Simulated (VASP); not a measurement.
# Al24H3NO36 in VASP: a series of runs

The runs below take Al24H3NO36 through single point, with PBE+D3(BJ), PBEsol.

Program: VASP 6.6.1. These are calculated values, not measurements. Logs are shortened: lines on timing, memory, paths and dates and some standing lists are left out, and cuts for length are marked.

### 1 The cell of the first run

The cell holds a slab with vacuum, 64 atoms: a = 9.518 Å, b = 9.518 Å, c = 21.506 Å, α = 90.00°, β = 90.00°, γ = 120.00°.

### 2 Single point, PBE+D3(BJ)

The input, INCAR:

```
SYSTEM = Al24H3NO36
PREC     = Accurate       ! precision mode
ENCUT    = 520            ! plane-wave cutoff, eV
EDIFF    = 1E-6           ! SCF threshold, eV
ISMEAR   = 0              ! smearing method
SIGMA    = 0.03           ! smearing width, eV
LREAL    = Auto         
LASPH    = .True.         ! aspherical terms in the spheres
NELM     = 120            ! most SCF steps
ALGO     = Normal         ! electronic algorithm
ISIF     = 2              ! what is computed and relaxed
LWAVE    = .False.        ! write WAVECAR
LCHARG   = .False.        ! write CHGCAR
GGA      = PE             ! functional
IVDW     = 12             ! dispersion correction
NBANDS   = 186            ! bands
GGA_COMPAT= .False.      
NELMDL   = -8
```

The input, KPOINTS:

```
regular mesh
0
Gamma
  1 1 1
  0 0 0
```

The input, POSCAR:

```
Al24H3NO36
1.0
    9.5180000000      0.0000000000      0.0000000000
   -4.7590000000      8.2428300000      0.0000000000
    0.0000000000      0.0000000000     21.5063460000
Al O N H
24 36 1 3
Direct
    0.0000000000      0.0000000000      0.2169200000
    0.3351628500      0.1696137900      0.3050938000
   -0.0001798200      0.0002692900      0.3574099100
    0.3333330000      0.1666670000      0.1162450000
    0.1666670000      0.3333330000      0.1941760000
    0.1694426000      0.3349465000      0.3171681500
    0.0000000000      0.5000000000      0.2169200000
    0.3344487200      0.6648340800      0.3050921300
   -0.0002722900      0.4995515100      0.3574539600
    0.3333330000      0.6666670000      0.1162450000
    0.1666670000      0.8333330000      0.1941760000
    0.1666625700      0.8333270300      0.3177695900
    0.5000000000      0.0000000000      0.2169200000
    0.8333335700      0.1666702600      0.3059317500
    0.5004452100      0.0001738900      0.3574197700
    0.8333330000      0.1666670000      0.1162450000
    0.6666670000      0.3333330000      0.1941760000
    0.6650502000      0.3345023500      0.3171704800
    0.5000000000      0.5000000000      0.2169200000
    0.8303776900      0.6655424000      0.3050928800
    0.4999927200      0.4999953900      0.3771203400
    0.8333330000      0.6666670000      0.1162450000
    0.6666670000      0.8333330000      0.1941760000
    0.6654975900      0.8305501000      0.3171715600
    0.1531200000      0.0000000000      0.1552100000
    0.0000000000      0.1531200000      0.1552100000
    0.3468800000      0.3468800000      0.1552100000
    0.4951096900      0.1760560000      0.3594780200
    0.3277651400      0.3224030400      0.3573981100
    0.1809644800      0.0059536900      0.3587537000
    0.0102065500      0.3357644900      0.2589917300
    0.1643076500      0.1754692900      0.2583743700
    0.3207631200      0.4876914900      0.2566029900
    0.1531200000      0.5000000000      0.1552100000
    0.0000000000      0.6531200000      0.1552100000
    0.3468800000      0.8468800000      0.1552100000
    0.4946326100      0.6722267400      0.3573998900
    0.3249871000      0.8190287500      0.3587539900
    0.1809425000      0.5048863300      0.3594804100
    0.0111700500      0.8357608300      0.2587231000
    0.1642429500      0.6754245100      0.2587162400
    0.3245862900      0.9888255100      0.2587198000
    0.6531200000      0.0000000000      0.1552100000
    0.5000000000      0.1531200000      0.1552100000
    0.8468800000      0.3468800000      0.1552100000
    0.9965291900      0.1769293100      0.3589809400
    0.8230734200      0.3196072000      0.3589810400
    0.6803962300      0.0034702100      0.3589819500
    0.5123042000      0.3330708800      0.2566023000
    0.6642295300      0.1744282700      0.2589984400
    0.8245107700      0.4888278000      0.2583692300
    0.6531200000      0.5000000000      0.1552100000
    0.5000000000      0.6531200000      0.1552100000
    0.8468800000      0.8468800000      0.1552100000
    0.9940376700      0.6750021000      0.3587545600
    0.8239405400      0.8190493400      0.3594772700
    0.6775884100      0.5053626200      0.3574034800
    0.5111690300      0.8356937800      0.2583746600
    0.6669234500      0.6792354000      0.2566019200
    0.8255736000      0.9897991700      0.2589989600
    0.4997929100      0.4999157400      0.4695706700
    0.4033137600      0.5084913800      0.4857526600
    0.6047442400      0.5963077700      0.4858679700
    0.4911195500      0.3948680300      0.4858107600
```

Potentials or basis: VASP PAW PBE potentials, release 64 (Al, O, N, H).

Launch:

```sh
cat potpaw_PBE.64/Al/POTCAR potpaw_PBE.64/O/POTCAR potpaw_PBE.64/N/POTCAR potpaw_PBE.64/H/POTCAR > POTCAR
mpirun -np 1 vasp_gam > vasp.out
```

OUTCAR:

```text
SYSTEM = Al24H3NO36
   PREC = Accurate
   ENCUT = 520
   EDIFF = 1E-6
   ISMEAR = 0
   LREAL = Auto
   LASPH = .True.
   NELM = 120
   ISIF = 2
   GGA = PE
   IVDW = 12
   NELMDL = -8
 IVDW          = 12

 ion  position               nearest neighbor table
   1  0.000  0.000  0.217-  32 1.85  60 1.85  40 1.85  25 1.97  54 1.97  26 1.97  23 2.79   5 2.79
                            11 2.79   3 3.02  20 3.35  14 3.35   2 3.35
   2  0.335  0.170  0.305-  29 1.87  28 1.90  30 1.90  49 1.93  32 1.94  42 1.95  18 2.73   6 2.74
                            12 2.79  15 2.98   3 2.98  21 3.13  19 3.32  13 3.35   1 3.35
   3  1.000  0.000  0.357-  46 1.70  30 1.70  56 1.70  60 2.66  12 2.88  24 2.89   6 2.89  14 2.96
                            20 2.98   2 2.98   1 3.02
   4  0.333  0.167  0.116-  27 1.85  25 1.85  44 1.85   5 3.22  17 3.22  11 3.22
   5  0.167  0.333  0.194-  27 1.85  26 1.85  34 1.85  33 1.99  32 2.03  31 2.05   6 2.65  19 2.79
                             1 2.79   7 2.79   4 3.22  16 3.22  10 3.22
   6  0.169  0.335  0.317-  29 1.79  39 1.81  46 1.82  33 1.95  32 1.96  31 1.97   5 2.65   8 2.73
                             2 2.74  14 2.78   9 2.89   3 2.89  21 3.01
   7  0.000  0.500  0.217-  51 1.85  31 1.85  41 1.85  34 1.97  45 1.97  35 1.97  17 2.79  11 2.79
                             5 2.79   9 3.02   8 3.35  14 3.35  20 3.35
   8  0.334  0.665  0.305-  37 1.87  39 1.90  38 1.90  33 1.93  58 1.94  41 1.95   6 2.73  24 2.74
                            12 2.79   9 2.98  15 2.98  21 3.13  19 3.32   7 3.35  13 3.35
   9  1.000  0.500  0.357-  47 1.70  55 1.70  39 1.70  31 2.66  12 2.88   6 2.89  18 2.89  14 2.96
                             8 2.98  20 2.98   7 3.02
  10  0.333  0.667  0.116-  36 1.85  34 1.85  53 1.85  11 3.22  23 3.22   5 3.22
  11  0.167  0.833  0.194-  36 1.85  35 1.85  25 1.85  41 2.04  42 2.04  40 2.04  12 2.66  13 2.79
                             7 2.79   1 2.79  10 3.22  22 3.22   4 3.22
  12  0.167  0.833  0.318-  38 1.81  30 1.81  55 1.81  41 1.96  40 1.96  42 1.96  11 2.66   8 2.79
                            20 2.79   2 2.79   3 2.88  15 2.88   9 2.88
  13  0.500  0.000  0.217-  58 1.85  50 1.85  42 1.85  43 1.97  36 1.97  44 1.97  11 2.79  17 2.79
                            23 2.79  15 3.02   2 3.35  14 3.35   8 3.35
  14  0.833  0.167  0.306-  46 1.89  47 1.89  48 1.89  50 1.93  60 1.93  31 1.93   6 2.78  18 2.78
                            24 2.78   3 2.96  15 2.96   9 2.96   7 3.35  13 3.35   1 3.35
  15  0.500  0.000  0.357-  48 1.70  38 1.70  28 1.70  50 2.66  12 2.88  18 2.89  24 2.89  14 2.96
                             2 2.98   8 2.98  13 3.02
  16  0.833  0.167  0.116-  45 1.85  43 1.85  26 1.85  17 3.22   5 3.22  23 3.22
  17  0.667  0.333  0.194-  45 1.85  44 1.85  52 1.85  49 1.99  51 2.03  50 2.05  18 2.65   7 2.79
                            13 2.79  19 2.79  16 3.22   4 3.22  22 3.22
  18  0.665  0.335  0.317-  57 1.79  28 1.81  47 1.82  49 1.95  51 1.96  50 1.97  17 2.65   2 2.73
                            20 2.74  14 2.78  15 2.89   9 2.89  21 3.01
  19  0.500  0.500  0.217-  59 1.86  49 1.86  33 1.86  52 1.97  53 1.97  27 1.97   5 2.79  23 2.79
                            17 2.79  20 3.32   8 3.32   2 3.32
  20  0.830  0.666  0.305-  57 1.87  56 1.90  55 1.90  59 1.93  51 1.94  40 1.95  24 2.73  18 2.74
                            12 2.79   3 2.98   9 2.98  21 3.13  19 3.32   1 3.35   7 3.35
  21  0.500  0.500  0.377-  57 1.72  29 1.72  37 1.72  61 1.99  18 3.01   6 3.01  24 3.01   2 3.13
                             8 3.13  20 3.13
  22  0.833  0.667  0.116-  54 1.85  52 1.85  35 1.85  23 3.22  11 3.22  17 3.22
  23  0.667  0.833  0.194-  54 1.85  53 1.85  43 1.85  59 1.99  58 2.03  60 2.05  24 2.65   1 2.79
                            19 2.79  13 2.79  22 3.22  10 3.22  16 3.22
  24  0.665  0.831  0.317-  37 1.79  56 1.81  48 1.82  59 1.95  58 1.96  60 1.97  23 2.65  20 2.73
                             8 2.74  14 2.78   3 2.89  15 2.89  21 3.01
  25  0.153  0.000  0.155-   4 1.85  11 1.85   1 1.97
  26  0.000  0.153  0.155-  16 1.85   5 1.85   1 1.97
  27  0.347  0.347  0.155-   4 1.85   5 1.85  19 1.97
  28  0.495  0.176  0.359-  15 1.70  18 1.81   2 1.90
  29  0.328  0.322  0.357-  21 1.72   6 1.79   2 1.87
  30  0.181  0.006  0.359-   3 1.70  12 1.81   2 1.90
  31  0.010  0.336  0.259-   7 1.85  14 1.93   6 1.97   5 2.05   9 2.66
  32  0.164  0.175  0.258-   1 1.85   2 1.94   6 1.96   5 2.03
  33  0.321  0.488  0.257-  19 1.86   8 1.93   6 1.95   5 1.99
  34  0.153  0.500  0.155-  10 1.85   5 1.85   7 1.97
  35  0.000  0.653  0.155-  22 1.85  11 1.85   7 1.97
  36  0.347  0.847  0.155-  10 1.85  11 1.85  13 1.97
[... 14 lines left out ...]
  51  0.825  0.489  0.258-   7 1.85  20 1.94  18 1.96  17 2.03
  52  0.653  0.500  0.155-  22 1.85  17 1.85  19 1.97
  53  0.500  0.653  0.155-  10 1.85  23 1.85  19 1.97
  54  0.847  0.847  0.155-  22 1.85  23 1.85   1 1.97
  55  0.994  0.675  0.359-   9 1.70  12 1.81  20 1.90
  56  0.824  0.819  0.359-   3 1.70  24 1.81  20 1.90
  57  0.678  0.505  0.357-  21 1.72  18 1.79  20 1.87
  58  0.511  0.836  0.258-  13 1.85   8 1.94  24 1.96  23 2.03
  59  0.667  0.679  0.257-  19 1.86  20 1.93  24 1.95  23 1.99
  60  0.826  0.990  0.259-   1 1.85  14 1.93  24 1.97  23 2.05   3 2.66
[... 234 lines left out ...]
   ICHARG =      2    charge: 1-file 2-atom 10-const
   ISPIN  =      1    spin polarized calculation?
   LNONCOLLINEAR =      F non collinear calculations
   LSORBIT =      F    spin-orbit coupling
   LASPH  =      T    aspherical Exc in radial PAW
   ENCUT  =  520.0 eV  38.22 Ry    6.18 a.u.  17.70 17.70 39.99*2*pi/ulx,y,z
   NELM   =    120;   NELMIN=  2; NELMDL= -8     # of ELM steps
   EDIFF  = 0.1E-05   stopping-criterion for ELM
   LREAL  =      T    real-space projection
   EDIFFG = 0.1E-04   stopping-criterion for IOM
   NSW    =      0    number of steps for IOM
   IBRION =     -1    ionic relax: 0-MD 1-quasi-New 2-CG
   NFREE  =      0    steps in history (QN), initial steepest desc. (CG)
   ISIF   =      2    stress and relaxation
   ISYM   =      2    0-nonsym 1-usesym 2-fastsym
   POTIM  = 0.5000    time-step for ionic-motion
   TEBEG  =    0.0;   TEEND  =   0.0 temperature during run
   PSTRESS=    0.0 pullay stress
   NELECT =     296.0000    total number of electrons
   NUPDOWN=      -1.0000    fix difference up-down
   EMIN   =  10.00;   EMAX   =-10.00  energy-range for DOS
   EFERMI =   0.00;   METHOD = LEGACY
   ISMEAR =     0;   SIGMA  =   0.03  broadening in eV -4-tet -1-fermi 0-gaus
   EFERMI_NEDOS =   21; number of points for ismear=-14 and -15
   IALGO  =     38    algorithm
   IMIX   =      4    mixing-type and parameters
     AMIX     =   0.40;   BMIX     =  1.00
     AMIX_MAG =   1.60;   BMIX_MAG =  1.00
  volume/ion in A,a.u.               =      26.36       177.91
  Fermi-wavevector in a.u.,A,eV,Ry     =   0.916451  1.731841 11.427290  0.839882
  Thomas-Fermi vector in A             =   2.041308
   LORBIT       =      0    0 simple, 1 ext, 2 COOP (PROOUT), +10 PAW based schemes
   GGA     = PE    functional components
   LHFCALC =     F    Hartree Fock is set to
   AEXX    =    0.0000 exact exchange contribution
   IVDW    =    12    specifies the selected vdW correction
   LEPSILON=     F    determine dielectric tensor
   LRPA    =     F    only Hartree local field effects (RPA)
 non-spin polarized calculation
 Gauss-broadening in eV      SIGMA  =   0.03
  energy-cutoff  :      520.00
  volume of cell :     1687.29
 maximum number of plane-waves:     22759
 NGX is ok and might be reduce to    70
   NGX = 35   NGY = 35   NGZ = 79

 number of electron     295.9999961 magnetization

 Free energy of the ion-electron system (eV)
  ---------------------------------------------------
  ext. energy  EPLUGINS =         0.00000000
  ---------------------------------------------------
  free energy    TOTEN  =      -444.34779090 eV

  energy without entropy =     -444.34779090  energy(sigma->0) =     -444.34779090

 E-fermi :  -0.5246     XC(G=0):  -4.4908

 val. band max:       -0.6811858615   @ k =   0.0000   0.0000   0.0000
 cond. band min:      -0.2560759641   @ k =   0.0000   0.0000   0.0000
 fundamental gap:      0.4251098974
 Fermi energy:        -0.5246111728

 k-point     1 :       0.0000    0.0000    0.0000
  band No.  band energies     occupation
      1     -20.0627      2.00000
      2     -19.2079      2.00000
      3     -19.2000      2.00000
      4     -19.1999      2.00000
      5     -19.1675      2.00000
      6     -18.9251      2.00000
[... 152 lines left out ...]
    159       4.2536      0.00000
    160       4.5996      0.00000
 [bands above 160 left out]

------------------------ aborting loop because EDIFF is reached ----------------------------------------

 Edisp (eV)   -9.94198

 E8    (eV) :    -3.8830

  FORCE on cell =-STRESS in cart. coord.  units (eV):
  Direction    XX          YY          ZZ          XY          YZ          ZX
  --------------------------------------------------------------------------------------
  -------------------------------------------------------------------------------------
  Total      27.62264    27.62464   -36.85840     0.00143     0.00213     0.00288
  in kB      26.22932    26.23122   -34.99922     0.00136     0.00203     0.00274
  external pressure =        5.82 kB  Pullay stress =        0.00 kB

 VOLUME and BASIS-vectors are now :
 -----------------------------------------------------------------------------
  energy-cutoff  :      520.00
  volume of cell :     1687.29
      direct lattice vectors                 reciprocal lattice vectors
     9.518000000  0.000000000  0.000000000     0.105064089  0.060658779  0.000000000
    -4.759000000  8.242830000  0.000000000     0.000000000  0.121317557  0.000000000
     0.000000000  0.000000000 21.506346000     0.000000000  0.000000000  0.046497903

 POSITION                                       TOTAL-FORCE (eV/Angst)
 -----------------------------------------------------------------------------------
      0.00000      0.00000      4.66516        -0.006386     -0.027429     -2.469131
      2.38289      1.39810      6.56145        -0.000100      0.006494      0.013890
      9.51501      0.00222      7.68658        -0.001073     -0.005055      0.035371
      2.37950      1.37381      2.50001         0.024561      0.037690      6.576651
      0.00000      2.74761      4.17602         0.040074      0.122560     -0.497488
      0.01874      2.76091      6.82113         0.004384     -0.000833      0.015563
[... 56 lines left out ...]
      2.91813      4.91526     10.44924        -0.005839     -0.011215     -0.016965
      2.79530      3.25483     10.44801        -0.006233      0.010452     -0.016536
 -----------------------------------------------------------------------------------
    total drift:                               -0.000986      0.001657     -0.034954

  FREE ENERGIE OF THE ION-ELECTRON SYSTEM (eV)
  ---------------------------------------------------
  free  energy   TOTEN  =      -454.2897729894 eV

  energy  without entropy=     -454.2897729894  energy(sigma->0) =     -454.28977299
```

Run time: 19 min. Hardware: 1 thread of Oxide Virtual Turin-like, shared host; peak memory 1.5 GiB.

What came out:

| Property | Result |
| --- | --- |
| Free energy | -454.2898 eV |
| Largest force | 6.584 eV/Å |
| Dispersion energy per atom | -0.155 eV |

Forces on the atoms (eV/Å):
```
Al  -0.006 -0.027 -2.469
Al   0.000  0.006  0.014
Al  -0.001 -0.005  0.035
Al   0.025  0.038  6.577
Al   0.040  0.123 -0.497
Al   0.004 -0.001  0.016
Al   0.027  0.008 -2.467
Al   0.006 -0.003  0.014
Al   0.005  0.002  0.034
Al   0.020 -0.040  6.577
Al   0.000  0.000 -0.486
Al   0.000  0.000  0.016
Al  -0.020  0.019 -2.469
Al   0.000  0.000  0.014
Al  -0.004  0.004  0.035
Al   0.000  0.000  6.584
Al  -0.127 -0.026 -0.497
Al  -0.002  0.004  0.015
Al   0.000  0.000 -1.819
Al  -0.006 -0.003  0.014
Al   0.000  0.000  0.082
Al  -0.045  0.002  6.577
Al   0.086 -0.097 -0.497
Al  -0.003 -0.003  0.016
O    1.909  0.467 -1.203
O   -1.396  1.415 -1.212
O   -0.517 -1.971 -1.351
O   -0.013  0.021 -0.015
O   -0.004 -0.014 -0.019
O    0.027  0.004 -0.016
O    0.000  0.001  0.004
O   -0.002  0.005  0.001
O   -0.003  0.001  0.002
O    1.818  0.506 -1.304
O   -1.359  1.420 -1.203
O   -0.550 -1.887 -1.203
O   -0.010  0.011 -0.019
O   -0.010 -0.026 -0.016
O    0.025  0.000 -0.015
O    0.002 -0.003  0.002
O    0.002  0.002  0.002
O   -0.003  0.000  0.002
O    1.924  0.501 -1.212
O   -1.347  1.321 -1.304
O   -0.527 -1.917 -1.212
O   -0.014  0.025 -0.019
O   -0.015 -0.025 -0.019
O    0.029  0.000 -0.019
O    0.001 -0.003  0.002
O   -0.001  0.001  0.003
O   -0.003 -0.003  0.001
O    1.966  0.538 -1.351
O   -1.448  1.434 -1.351
O   -0.470 -1.827 -1.304
O   -0.017  0.022 -0.016
O   -0.012 -0.021 -0.015
O    0.014  0.003 -0.019
O    0.005 -0.001  0.001
O    0.002  0.002  0.002
O    0.000 -0.001  0.003
N    0.000  0.000  0.028
H    0.012  0.000 -0.017
H   -0.006 -0.011 -0.017
H   -0.006  0.010 -0.017
```

Caveat: the k points lie up to 0.76 Å⁻¹ apart; there is no dipole correction, which matters where the two faces differ.

### 3 Single point, PBEsol

The input, INCAR:

```
SYSTEM = Al24H3NO36
  PREC = Accurate
  ENCUT = 520
  EDIFF = 1E-6
  ISMEAR = 0
  SIGMA = 0.03
  LREAL = Auto
  LASPH = .True.
  NELM = 120
  ALGO = Normal
  ISIF = 2
  LWAVE = .False.
  LCHARG = .False.
  GGA = PS
  NBANDS = 186
  GGA_COMPAT = .False.
  NELMDL = -8
```

KPOINTS is that of step 2.

POSCAR is that of step 2.

Potentials or basis: VASP PAW PBE potentials, release 64 (Al, O, N, H).

Launch:

```sh
cat potpaw_PBE.64/Al/POTCAR potpaw_PBE.64/O/POTCAR potpaw_PBE.64/N/POTCAR potpaw_PBE.64/H/POTCAR > POTCAR
mpirun -np 1 vasp_gam > vasp.out
```

It took 19 min on 1 thread of Oxide Virtual Turin-like, shared host; peak memory 1.5 GiB.

Results (log left out):

```yaml
Free_energy: -465.4708 eV
Largest_force: 6.715 eV/Å
```

Forces in eV/Å, atoms in the order of the input:
```
Al  -0.007 -0.028 -2.498
Al   0.002  0.000  0.054
Al  -0.002 -0.006 -0.045
Al   0.025  0.039  6.710
Al   0.041  0.124 -0.492
Al  -0.005 -0.002  0.016
Al   0.027  0.008 -2.496
Al  -0.001 -0.002  0.054
Al   0.006  0.002 -0.046
Al   0.021 -0.041  6.710
Al   0.000  0.000 -0.480
Al   0.000  0.000  0.020
Al  -0.020  0.020 -2.497
Al   0.000  0.000  0.060
Al  -0.004  0.005 -0.045
Al   0.000  0.000  6.715
Al  -0.129 -0.026 -0.492
Al   0.004 -0.003  0.016
Al   0.000  0.000 -1.854
Al  -0.001  0.002  0.054
Al   0.000  0.000  0.115
Al  -0.046  0.002  6.710
Al   0.087 -0.098 -0.492
Al   0.001  0.006  0.016
O    1.867  0.477 -1.142
O   -1.383  1.373 -1.152
O   -0.488 -1.939 -1.286
O   -0.038  0.044 -0.126
O   -0.007 -0.044 -0.102
O    0.062  0.014 -0.127
O    0.053  0.013  0.024
O   -0.037  0.045  0.019
O   -0.033 -0.054  0.007
O    1.778  0.517 -1.242
O   -1.347  1.379 -1.143
O   -0.520 -1.856 -1.143
O   -0.035  0.027 -0.102
O   -0.019 -0.061 -0.126
O    0.058  0.011 -0.126
O    0.052  0.008  0.021
O   -0.032  0.041  0.021
O   -0.020 -0.049  0.021
O    1.881  0.511 -1.152
O   -1.336  1.282 -1.242
O   -0.498 -1.885 -1.152
O   -0.041  0.051 -0.131
O   -0.024 -0.062 -0.130
O    0.065  0.010 -0.131
O    0.063 -0.001  0.007
O   -0.038  0.040  0.023
O   -0.020 -0.053  0.019
O    1.923  0.546 -1.287
O   -1.435  1.392 -1.286
O   -0.442 -1.798 -1.242
O   -0.044  0.048 -0.126
O   -0.019 -0.055 -0.126
O    0.041  0.016 -0.102
O    0.057  0.009  0.019
O   -0.030  0.055  0.007
O   -0.016 -0.052  0.023
N    0.000  0.000 -0.128
H   -0.102  0.009  0.008
H    0.059  0.083  0.008
H    0.043 -0.093  0.008
```

Levels at points of the mesh, in eV from the Fermi level:
```tsv
k point	band 146	band 147	band 148	band 149	band 150	band 151
(0.00, 0.00, 0.00)	-0.54	-0.21	-0.21	0.24	0.66	0.68
```

Caveat: the k points lie up to 0.76 Å⁻¹ apart; there is no dipole correction, which matters where the two faces differ; the PAW data sets were made with another functional, which shifts forces and pressure a little.
